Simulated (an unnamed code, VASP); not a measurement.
**HPt6: VASP beside the unnamed code**

File INCAR:

```
SYSTEM = HPt6
PREC = Accurate
ENCUT = 520
EDIFF = 1E-7
ISMEAR = 0
SIGMA = 0.1
LREAL = .False.
LASPH = .True.
NELM = 100
ALGO = Normal
ISIF = 2
LWAVE = .False.
LCHARG = .False.
LDIPOL = .True.
IDIPOL = 3
DIPOL = 0.5 0.5 0.300
GGA = PE
NBANDS = 74
```

KPOINTS

```
Automatic mesh
0
Gamma
  6 6 1
  0 0 0
```

POSCAR

```
HPt6
1.0
    5.6143281343      0.0000000000      0.0000000000
   -2.8071640672      4.8621507895      0.0000000000
    0.0000000000      0.0000000000     22.6192653717
Pt H
12 2
Direct
    0.3333333333      0.1666666667      0.1768404028
    0.3333333333      0.6666666667      0.1768404028
    0.8333333333      0.1666666667      0.1768404028
    0.8333333333      0.6666666667      0.1768404028
    0.1666666667      0.3333333333      0.2789526245
    0.1666666667      0.8333333333      0.2789526245
    0.6666666667      0.3333333333      0.2789526245
    0.6666666667      0.8333333333      0.2789526245
    0.0000000000      0.0000000000      0.3810585901
    0.0000000000      0.5000000000      0.3810585901
    0.5000000000      0.0000000000      0.3810585901
    0.5000000000      0.5000000000      0.3810585901
    0.1892758446      0.3785516892      0.4292475999
    0.3107241554      0.6214483108      0.4292475999
```

Input for the unnamed code:

```yaml
crystal:
  lattice:
    - [5.6143281343, 0.0, 0.0]
    - [-2.8071640672, 4.8621507895, 0.0]
    - [0.0, 0.0, 22.6192653717]
  atoms:
    - { symbol: Pt, position: [0.3333333333, 0.1666666667, 0.1768404028] }
    - { symbol: Pt, position: [0.3333333333, 0.6666666667, 0.1768404028] }
    - { symbol: Pt, position: [0.8333333333, 0.1666666667, 0.1768404028] }
    - { symbol: Pt, position: [0.8333333333, 0.6666666667, 0.1768404028] }
    - { symbol: Pt, position: [0.1666666667, 0.3333333333, 0.2789526245] }
    - { symbol: Pt, position: [0.1666666667, 0.8333333333, 0.2789526245] }
    - { symbol: Pt, position: [0.6666666667, 0.3333333333, 0.2789526245] }
    - { symbol: Pt, position: [0.6666666667, 0.8333333333, 0.2789526245] }
    - { symbol: Pt, position: [0.0, 0.0, 0.3810585901] }
    - { symbol: Pt, position: [0.0, 0.5, 0.3810585901] }
    - { symbol: Pt, position: [0.5, 0.0, 0.3810585901] }
    - { symbol: Pt, position: [0.5, 0.5, 0.3810585901] }
    - { symbol: H, position: [0.1892758446, 0.3785516892, 0.4292475999] }
    - { symbol: H, position: [0.3107241554, 0.6214483108, 0.4292475999] }
basis:
  ecutwfc: 420
kpoints:
  mp_grid: { grid: [6, 6, 1] }
hamiltonian:
  xc: pbe
  pseudopotentials: { kind: paw, paw: { folder: soft_1 } }
scf:
  occupations: { method: gaussian, width: 0.1 }
output:
  forces: true
  eigenvalues: true
  write_density: true
  write_potential: true
  elf: true
  volumetric_format: npy
efield:
  axis: 3
  dipole_correction: true
  ramp_width: 0.04
```

Alike in both runs: task single point; functional PBE; k mesh 6 × 6 × 1; occupations gaussian, width 0.1 eV; no spin polarisation.

```csv
,VASP,unnamed code
version,VASP 6.6.1,unnamed code
potentials or method,"VASP PAW PBE potentials, release 64 (Pt, H)","scalar-relativistic, plane waves, PAW"
plane-wave cutoff (eV),520,420
valence electrons in the cell,122,218
```

|  | VASP | unnamed code | unnamed code less VASP |
| --- | --- | --- | --- |
| gap on the k mesh at the Fermi level (eV) | none | none | - |
| rms of the force components (eV/Å) | 0.258 | 0.261 | +0.0032 |

Atom by atom the forces differ by 0.010 eV/Å (rms over components). A gap of «none» marks a metal or a gap that the smearing closes. VASP's potentials hold 122 valence electrons a cell and the unnamed code's 218, so a difference there can come from the potentials and not from the codes. The unnamed code's warnings: xc potential rough in thin density.

Spin-orbit coupling is off throughout.

How long it took:

- unnamed code: 81 s of wall time on 4 threads of an Arm Neoverse N1, started by `dft run input.yaml --threads 4 --pin off --max-ram 12288MiB --backend cpu --events-out ev --progress --plain --runs-dir out`.

Each time is that of a single run on a host shared with other jobs, which can slow it. A time includes anything else that the run computed. The unnamed code was a development build. These times show the scale of the cost.
